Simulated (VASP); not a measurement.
# Cr (P6_3/mmc) in VASP: a series of runs

Cr is run at these levels: LDA; tasks: single point.

Program: VASP 6.6.1. These are calculated values, not measurements. Logs are shortened: lines on timing, memory, paths and dates and some standing lists are left out, and cuts for length are marked.

**1. The cell of the first run**

It takes space group P6_3/mmc (No. 194, hexagonal). The conventional cell has a = 2.758 Å, b = 2.758 Å, c = 4.482 Å, α = 90.00°, β = 90.00°, γ = 120.00°. Within 3.6 Å of Cr (site symmetry -6m2) lie 12 Cr at 2.75 to 2.76 Å.

This isn't the form of Cr at room conditions, which is bcc.

**2. Single point, LDA (14.77 Å³/atom)**

INCAR reads:

```
SYSTEM = Cr
  PREC = Accurate
  ENCUT = 520
  EDIFF = 1E-7
  ISMEAR = -1
  SIGMA = 0.03
  LREAL = .FALSE.
  LASPH = .TRUE.
  NELM = 60
  ALGO = Normal
  ISIF = 2
  LWAVE = .FALSE.
  LCHARG = .FALSE.
  GGA = CA
  NBANDS = 19
```

KPOINTS reads:

```
Automatic mesh
0
G
  12 12 7
  0 0 0
```

POSCAR reads:

```
Cr
1.0
    2.7584997124      0.0000000000      0.0000000000
   -1.3792498562      2.3889308273      0.0000000000
    0.0000000000      0.0000000000      4.4823079335
Cr
2
Direct
    0.3333333333      0.6666666667      0.2500000000
    0.6666666667      0.3333333333      0.7500000000
```

Potentials or basis: VASP PAW LDA potentials, release 64 (Cr_pv).

Launch:

```sh
cat potpaw_LDA.64/Cr_pv/POTCAR > POTCAR
mpirun -np 1 vasp_std > vasp.out
```

OUTCAR:

```text
SYSTEM = Cr
   PREC = Accurate
   ENCUT = 520
   EDIFF = 1E-7
   ISMEAR = -1
   LREAL = .FALSE.
   LASPH = .TRUE.
   NELM = 60
   ISIF = 2
   GGA = CA

 ion  position               nearest neighbor table
   1  0.333  0.667  0.250-   2 2.75   2 2.75   2 2.75   2 2.75   2 2.75   2 2.75
   2  0.667  0.333  0.750-   1 2.75   1 2.75   1 2.75   1 2.75   1 2.75   1 2.75

  LATTYP: Found a hexagonal cell.
 ALAT       =     2.7584997124
 C/A-ratio  =     1.6249078850

  Lattice vectors:

 A1 = (   2.7584997124,   0.0000000000,   0.0000000000)
 A2 = (  -1.3792498562,   2.3889308273,   0.0000000000)
 A3 = (   0.0000000000,   0.0000000000,   4.4823079335)

Analysis of symmetry for initial positions (statically):
=====================================================================
 Subroutine PRICEL returns:
 Original cell was already a primitive cell.

 Routine SETGRP: Setting up the symmetry group for a
 hexagonal supercell.

 Subroutine GETGRP returns: Found 24 space group operations
 (whereof 12 operations were pure point group operations)
 out of a pool of 24 trial point group operations.

The static configuration has the point symmetry D_3d.
 The point group associated with its full space group is D_6h.

Analysis of symmetry for dynamics (positions and initial velocities):
=====================================================================
 Subroutine PRICEL returns:
 Original cell was already a primitive cell.

 Routine SETGRP: Setting up the symmetry group for a
 hexagonal supercell.

 Subroutine GETGRP returns: Found 24 space group operations
 (whereof 12 operations were pure point group operations)
 out of a pool of 24 trial point group operations.

The dynamic configuration has the point symmetry D_3d.
 The point group associated with its full space group is D_6h.

 Subroutine INISYM returns: Found 24 space group operations
 (whereof 12 operations are pure point group operations),
 and found     1 'primitive' translations

----------------------------------------------------------------------------------------

                                     Primitive cell

  volume of cell :      29.5378

  direct lattice vectors                    reciprocal lattice vectors
     2.758499712  0.000000000  0.000000000     0.362515898  0.209298651  0.000000000
    -1.379249856  2.388930827  0.000000000     0.000000000  0.418597302  0.000000000
     0.000000000  0.000000000  4.482307933     0.000000000  0.000000000  0.223099353

  length of vectors
     2.758499712  2.758499712  4.482307933     0.418597302  0.418597302  0.223099353

  position of ions in fractional coordinates (direct lattice)
     0.333333333  0.666666667  0.250000000
     0.666666667  0.333333333  0.750000000

  ion indices of the primitive-cell ions
   primitive index   ion index
                 1           1
                 2           2

----------------------------------------------------------------------------------------

 KPOINTS: Automatic mesh

Automatic generation of k-mesh.
 Grid dimensions read from file:
 generate k-points for:   12   12    7

 Generating k-lattice:

  Cartesian coordinates                     Fractional coordinates (reciprocal lattice)
     0.030209658  0.017441554  0.000000000     0.083333333 -0.000000000  0.000000000
     0.000000000  0.034883109  0.000000000     0.000000000  0.083333333  0.000000000
     0.000000000  0.000000000  0.031871336     0.000000000  0.000000000  0.142857143

  Length of vectors
     0.034883109  0.034883109  0.031871336

  Shift w.r.t. Gamma in fractional coordinates (k-lattice)
     0.000000000  0.000000000  0.000000000

 Subroutine IBZKPT returns following result:
 ===========================================

 Found     76 irreducible k-points:

 Following reciprocal coordinates:
            Coordinates               Weight
  0.000000  0.000000  0.000000      1.000000
  0.083333  0.000000  0.000000      6.000000
  0.166667 -0.000000  0.000000      6.000000
  0.250000 -0.000000  0.000000      6.000000
  0.333333 -0.000000  0.000000      6.000000
  0.416667 -0.000000  0.000000      6.000000
[... 16 lines left out ...]
  0.250000 -0.000000  0.142857     12.000000
  0.333333 -0.000000  0.142857     12.000000
 [... further k-points ...]
   k-points           NKPTS =     76   k-points in BZ     NKDIM =     76   number of bands    NBANDS=     19
   number of dos      NEDOS =    301   number of ions     NIONS =      2
   total plane-waves  NPLWV =  20736
   dimension x,y,z NGX =    24 NGY =   24 NGZ =   36
   dimension x,y,z NGXF=    48 NGYF=   48 NGZF=   72
   ions per type =               2
   NGX,Y,Z   is equivalent  to a cutoff of  14.46, 14.46, 13.35 a.u.
   NGXF,Y,Z  is equivalent  to a cutoff of  28.93, 28.93, 26.70 a.u.
 SYSTEM =  Cr
   PREC   = accura    normal or accurate (medium, high low for compatibility)
   ISTART =      0    job   : 0-new  1-cont  2-samecut
   ICHARG =      2    charge: 1-file 2-atom 10-const
   ISPIN  =      1    spin polarized calculation?
   LNONCOLLINEAR =      F non collinear calculations
   LSORBIT =      F    spin-orbit coupling
   LASPH  =      T    aspherical Exc in radial PAW
   ENCUT  =  520.0 eV  38.22 Ry    6.18 a.u.   5.13  5.13  8.33*2*pi/ulx,y,z
   NELM   =     60;   NELMIN=  2; NELMDL= -5     # of ELM steps
   EDIFF  = 0.1E-06   stopping-criterion for ELM
   LREAL  =      F    real-space projection
   EDIFFG = 0.1E-05   stopping-criterion for IOM
   NSW    =      0    number of steps for IOM
   IBRION =     -1    ionic relax: 0-MD 1-quasi-New 2-CG
   NFREE  =      0    steps in history (QN), initial steepest desc. (CG)
   ISIF   =      2    stress and relaxation
   ISYM   =      2    0-nonsym 1-usesym 2-fastsym
   POTIM  = 0.5000    time-step for ionic-motion
   TEBEG  =    0.0;   TEEND  =   0.0 temperature during run
   PSTRESS=    0.0 pullay stress
   NELECT =      24.0000    total number of electrons
   NUPDOWN=      -1.0000    fix difference up-down
   EMIN   =  10.00;   EMAX   =-10.00  energy-range for DOS
   EFERMI =   0.00;   METHOD = LEGACY
   ISMEAR =    -1;   SIGMA  =   0.03  broadening in eV -4-tet -1-fermi 0-gaus
   EFERMI_NEDOS =   21; number of points for ismear=-14 and -15
   IALGO  =     38    algorithm
   IMIX   =      4    mixing-type and parameters
     AMIX     =   0.40;   BMIX     =  1.00
     AMIX_MAG =   1.60;   BMIX_MAG =  1.00
  volume/ion in A,a.u.               =      14.77        99.67
  Fermi-wavevector in a.u.,A,eV,Ry     =   1.527634  2.886809 31.751428  2.333664
  Thomas-Fermi vector in A             =   2.635503
   LORBIT       =      0    0 simple, 1 ext, 2 COOP (PROOUT), +10 PAW based schemes
   GGA     = CA    functional components
   LHFCALC =     F    Hartree Fock is set to
   AEXX    =    0.0000 exact exchange contribution
   IVDW    =     0    specifies the selected vdW correction
   LEPSILON=     F    determine dielectric tensor
   LRPA    =     F    only Hartree local field effects (RPA)
 non-spin polarized calculation
  energy-cutoff  :      520.00
  volume of cell :       29.54
 maximum number of plane-waves:       814
 NGX is ok and might be reduce to    24
   NGX = 11   NGY = 11   NGZ = 17

 number of electron      24.0000009 magnetization

 Free energy of the ion-electron system (eV)
  ---------------------------------------------------
  ext. energy  EPLUGINS =         0.00000000
  ---------------------------------------------------
  free energy    TOTEN  =       -19.08869535 eV

  energy without entropy =      -19.06916080  energy(sigma->0) =      -19.07892808

 E-fermi :   7.4726     XC(G=0): -12.6029

 val. band max:        7.4692742803   @ k =   0.0833   0.0833   0.1429
 cond. band min:       7.4761458393   @ k =   0.0833   0.0833   0.4286
 fundamental gap:      0.0068715590
 Fermi energy:         7.4726357970

 k-point     1 :       0.0000    0.0000    0.0000
  band No.  band energies     occupation
      1     -35.2073      2.00000
      2     -34.8722      2.00000
      3     -34.8722      2.00000
      4     -34.8133      2.00000
      5     -34.8133      2.00000
      6     -34.7799      2.00000
[... 11 lines left out ...]
     18       9.1352      0.00000
     19      13.0599      0.00000

 k-point     2 :       0.0833    0.0000    0.0000
  band No.  band energies     occupation
      1     -35.1978      2.00000
      2     -34.8932      2.00000
      3     -34.8789      2.00000
      4     -34.8352      2.00000
      5     -34.8167      2.00000
      6     -34.7835      2.00000
[... 11 lines left out ...]
     18       9.9388      0.00000
     19      13.0599      0.00000

 k-point     3 :       0.1667   -0.0000    0.0000
  band No.  band energies     occupation
      1     -35.1708      2.00000
      2     -34.9511      2.00000
      3     -34.8970      2.00000
      4     -34.8941      2.00000
      5     -34.8263      2.00000
      6     -34.7946      2.00000
[... 11 lines left out ...]
     18      11.2422      0.00000
     19      13.0603      0.00000

 k-point     4 :       0.2500   -0.0000    0.0000
  band No.  band energies     occupation
      1     -35.1303      2.00000
      2     -35.0308      2.00000
      3     -34.9727      2.00000
      4     -34.9209      2.00000
      5     -34.8401      2.00000
      6     -34.8133      2.00000
[... 11 lines left out ...]
     18      12.7030      0.00000
     19      13.0612      0.00000

 k-point     5 :       0.3333   -0.0000    0.0000
  band No.  band energies     occupation
      1     -35.1111      2.00000
      2     -35.0831      2.00000
      3     -35.0493      2.00000
      4     -34.9441      2.00000
      5     -34.8544      2.00000
      6     -34.8387      2.00000
[... 11 lines left out ...]
     18      13.0632      0.00000
     19      13.0693      0.00000
[... 334 lines left out ...]
      2     -34.8898      2.00000
      3     -34.8759      2.00000
      4     -34.8430      2.00000
      5     -34.8198      2.00000
      6     -34.7995      2.00000
[... 11 lines left out ...]
     18       9.6813      0.00000
     19      13.0645      0.00000

 k-point    22 :       0.1667   -0.0000    0.1429
  band No.  band energies     occupation
      1     -35.1558      2.00000
      2     -34.9454      2.00000
      3     -34.9042      2.00000
      4     -34.8935      2.00000
      5     -34.8298      2.00000
      6     -34.8060      2.00000
[... 11 lines left out ...]
     18      10.6896      0.00000
     19      13.0657      0.00000

 k-point    23 :       0.2500   -0.0000    0.1429
  band No.  band energies     occupation
      1     -35.1278      2.00000
      2     -35.0171      2.00000
      3     -34.9821      2.00000
      4     -34.9169      2.00000
      5     -34.8441      2.00000
      6     -34.8205      2.00000
[... 11 lines left out ...]
     18      11.7473      0.00000
     19      13.0678      0.00000

 k-point    24 :       0.3333   -0.0000    0.1429
  band No.  band energies     occupation
      1     -35.1360      2.00000
      2     -35.0681      2.00000
      3     -35.0364      2.00000
      4     -34.9397      2.00000
      5     -34.8588      2.00000
      6     -34.8416      2.00000
[... 11 lines left out ...]
     18      12.6650      0.00000
     19      13.0726      0.00000

 [... further k-points ...]

------------------------ aborting loop because EDIFF is reached ----------------------------------------

  FORCE on cell =-STRESS in cart. coord.  units (eV):
  Direction    XX          YY          ZZ          XY          YZ          ZX
  --------------------------------------------------------------------------------------
  -------------------------------------------------------------------------------------
  Total       -8.2837200     -8.2837200     -6.9635061      0.0000000     -0.0000000      0.0000000
  in kB     -449.3221047   -449.3221047   -377.7116090      0.0000000     -0.0000000      0.0000000
  external PRESSURE =    -425.4519395 kB  Pullay stress =       0.0000000 kB

 VOLUME and BASIS-vectors are now :
 -----------------------------------------------------------------------------
  energy-cutoff  :      520.00
  volume of cell :       29.54
      direct lattice vectors                 reciprocal lattice vectors
     2.758499712  0.000000000  0.000000000     0.362515898  0.209298651  0.000000000
    -1.379249856  2.388930827  0.000000000     0.000000000  0.418597302  0.000000000
     0.000000000  0.000000000  4.482307933     0.000000000  0.000000000  0.223099353

 POSITION                                       TOTAL-FORCE (eV/Angst)
 -----------------------------------------------------------------------------------
     -0.00000      1.59262      1.12058        -0.000000      0.000000      0.000000
      1.37925      0.79631      3.36173         0.000000     -0.000000      0.000000
 -----------------------------------------------------------------------------------
    total drift:                               -0.000000      0.000000     -0.000000

  FREE ENERGIE OF THE ION-ELECTRON SYSTEM (eV)
  ---------------------------------------------------
  free  energy   TOTEN  =       -19.0886953483 eV

  energy  without entropy=      -19.0691608048  energy(sigma->0) =      -19.07892808
```

It took 14 s on 1 thread of Intel Xeon 6975P-C (Granite Rapids), shared host; peak memory 0.15 GiB.

What came out:

| Item | Value |
| --- | --- |
| Free energy | -19.0887 eV |
| Pressure | -42.5 GPa |
| Band gap on the k mesh | zero (bands 12 and 13 overlap by 0.85 eV) |

Caveat: the cell stands under tension; the run has no spin polarisation.

**3. Single point, LDA (15.47 Å³/atom)**

This run uses another cell than the first one, of 15.47 Å³/atom.

INCAR reads:

```
PREC     = Accurate       # precision mode
ENCUT    = 520            # plane-wave cutoff, eV
EDIFF    = 1E-7           # SCF threshold, eV
ISMEAR   = -1             # smearing method
SIGMA    = 0.03           # smearing width, eV
LREAL    = F              # projectors in reciprocal space
LASPH    = T              # aspherical terms in the spheres
NELM     = 80             # most SCF steps
ALGO     = Normal         # electronic algorithm
ISIF     = 2              # what is computed and relaxed
LWAVE    = F              # write WAVECAR
LCHARG   = F              # write CHGCAR
NBANDS   = 19             # bands
```

KPOINTS reads:

```
regular mesh
0
Gamma
  12 12 7
```

POSCAR reads:

```
Cr
1.0
    2.8016082334      0.0000000000      0.0000000000
   -1.4008041167      2.4262639016      0.0000000000
    0.0000000000      0.0000000000      4.5523553092
Cr
2
Direct
    0.3333333333      0.6666666667      0.2500000000
    0.6666666667      0.3333333333      0.7500000000
```

Potentials or basis: VASP PAW LDA potentials, release 64 (Cr_pv).

Launch:

```sh
cat potpaw_LDA.64/Cr_pv/POTCAR > POTCAR
mpirun -np 1 vasp_std > vasp.out
```

It took 14 s on 1 thread of Intel Xeon 6975P-C (Granite Rapids), shared host; peak memory 0.15 GiB.

It converged, with:

```
Free energy            : -18.7056 eV
Pressure               : -44.7 GPa
Band gap on the k mesh : zero (bands 12 and 13 overlap by 0.79 eV)
```

Stress tensor (GPa, compression positive):
```
-46.88   0.00   0.00
  0.00 -46.88   0.00
  0.00   0.00 -40.41
```

Levels at points of the mesh, in eV from the Fermi level:
| k point | band 9 | band 10 | band 11 | band 12 | band 13 | band 14 | band 15 | band 16 |
| --- | --- | --- | --- | --- | --- | --- | --- | --- |
| (0.00, 0.00, 0.00) | -0.27 | -0.26 | -0.26 | 0.06 | 0.06 | 0.46 | 0.46 | 0.59 |
| (0.50, 0.00, 0.00) | -2.21 | -0.83 | -0.38 | -0.31 | 0.07 | 1.70 | 1.79 | 1.85 |

Caveat: the cell stands under tension; the run has no spin polarisation. Spin polarisation is off, so any magnetic state and its effect on volume and gap are missing.

(Continued in part 2 of 2.)
